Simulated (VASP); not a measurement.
The system is MgF2.

```xyz
3
Lattice="0.0000 2.4613 2.4613 2.4099 0.0000 2.4613 2.4099 2.4613 0.0000" Properties=species:S:1:pos:R:3 pbc="T T T"
Mg    0.0000    0.0000    0.0000
F     1.2049    1.2307    1.2307
F     3.6148    3.6920    3.6920
```

This cell differs from its parent crystal: uniaxial x strain -2.1%.

Base run:

| Quantity | Value |
| --- | --- |
| Program | VASP 6.6.1 |
| Functional | r2SCAN |
| Potentials or basis | VASP PAW PBE potentials, release 64 (Mg, F) |
| Cutoff | 520 eV |
| k mesh | 10 × 10 × 10 |
| Occupations | gaussian, width 0.01 eV |
| Spin | no spin polarisation |

Its results: band gap on the k mesh 7.32 eV (least direct gap 7.97 eV); pressure 1.2 GPa.

Task: The run is repeated on the same cell with these changes: functional from r2SCAN to HSE06; k mesh from 10 × 10 × 10 to 6 × 6 × 6. What comes out?

Result: Band gap on the k mesh 8.67 eV (least direct gap 9.34 eV); pressure 3.0 GPa.

Several settings changed at once.

Caveats: the PAW data sets were made with another functional, which shifts forces and pressure a little; the cell stands under pressure (at least some runs).

A k mesh can miss the band edges.

Wall-clock times with 3 atoms in the input: r2SCAN single point, 4.3 min; HSE06 single point, 65 min. They ran on one MPI rank of Intel Xeon Platinum 8259CL (Skylake/Cascade Lake). Launch command: `mpirun -np 1 vasp_std > vasp.out`. Each time covers all that its run computed. The hosts were shared, so the times are rough.
